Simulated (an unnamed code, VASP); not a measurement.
Two plane-wave programs on B6Pd

File INCAR:

```
SYSTEM = B6Pd
PREC = Accurate
ENCUT = 600
EDIFF = 1E-6
ISMEAR = 0
SIGMA = 0.1
LREAL = .FALSE.
LASPH = .TRUE.
NELM = 80
ALGO = Normal
ISIF = 3
LWAVE = .FALSE.
LCHARG = .FALSE.
GGA = PE
IBRION = 2
NSW = 90
EDIFFG = -0.04
```

Contents of KPOINTS:

```
Automatic mesh
0
G
  4 4 4
  0 0 0
```

Contents of POSCAR:

```
B6Pd
1.0
    3.8590143600      0.0000000000      0.0000000000
    0.0000000000      3.8590143600      0.0000000000
    0.0000000000      0.0000000000      3.8590143600
B Pd
6 1
Direct
    0.2897388000      0.0000000000      0.5000000000
    0.7102612000      0.0000000000      0.5000000000
    0.5000000000      0.2897388000      0.0000000000
    0.5000000000      0.7102612000      0.0000000000
    0.0000000000      0.5000000000      0.2897388000
    0.0000000000      0.5000000000      0.7102612000
    0.5000000000      0.5000000000      0.5000000000
```

Input for the unnamed code:

```yaml
crystal:
  lattice:
    - [3.85901436, 0.0, 0.0]
    - [0.0, 3.85901436, 0.0]
    - [0.0, 0.0, 3.85901436]
  atoms:
    - { symbol: B, position: [0.2897388, 0.0, 0.5] }
    - { symbol: B, position: [0.7102612, 0.0, 0.5] }
    - { symbol: B, position: [0.5, 0.2897388, 0.0] }
    - { symbol: B, position: [0.5, 0.7102612, 0.0] }
    - { symbol: B, position: [0.0, 0.5, 0.2897388] }
    - { symbol: B, position: [0.0, 0.5, 0.7102612] }
    - { symbol: Pd, position: [0.5, 0.5, 0.5] }
basis:
  ecutwfc: 420
kpoints:
  mp_grid: { grid: [4, 4, 4] }
hamiltonian:
  xc: pbe
scf:
  occupations: { method: gaussian, width: 0.1 }
  lower_state_search: "off"
output:
  forces: true
  stress: true
  eigenvalues: true
relax:
  adjacent_minimum: "off"
  f_tol: 0.04
  max_steps: 70
  cell: { stress_tol: 0.4 }
```

Alike in both runs: task relaxation of cell and atoms; functional PBE; k mesh 4 × 4 × 4; occupations gaussian, width 0.1 eV; no spin polarisation.

|  | VASP | unnamed code |
| --- | --- | --- |
| version | VASP 6.6.1 | unnamed code |
| potentials or method | VASP PAW PBE potentials, release 64 (B, Pd) | scalar-relativistic, plane waves, PAW |
| plane-wave cutoff (eV) | 600 | 420 |
| valence electrons in the cell | 28 | 36 |

```tsv
	VASP	unnamed code	unnamed code less VASP
gap on the k mesh at the Fermi level, each at its own relaxed structure (eV)	none	none	-
relaxed volume (Å³/atom)	8.47	8.47	+0.004
relaxed length of the cell vector where the two differ most in proportion (Å)	3.899	3.900	+0.0006
```

A gap of «none» marks a metal or a gap that the smearing closes. VASP's potentials hold 28 valence electrons a cell and the unnamed code's 36, so a difference there can come from the potentials and not from the codes.

The k mesh is coarse, so the values compare programs but aren't converged.

Cost of the runs:

|  | unnamed code | VASP |
| --- | --- | --- |
| wall time | 27 s | not given |
| run on | 1 thread | 1 core |
| processor | Intel Xeon at 2.5 GHz (Skylake/Cascade Lake) | Intel Xeon Platinum 8488C (Sapphire Rapids) |
| launch command | `dft run input.yaml --threads 1 --pin off --max-ram 2560MiB --backend cpu --events-out ev --progress --plain --runs-dir out` | `mpirun -np 1 vasp_std > vasp.out` |

Each time is that of a single run on a host shared with other jobs, which can slow it. The unnamed code's time covers its whole relaxation, of 7 steps. The unnamed code was a development build.
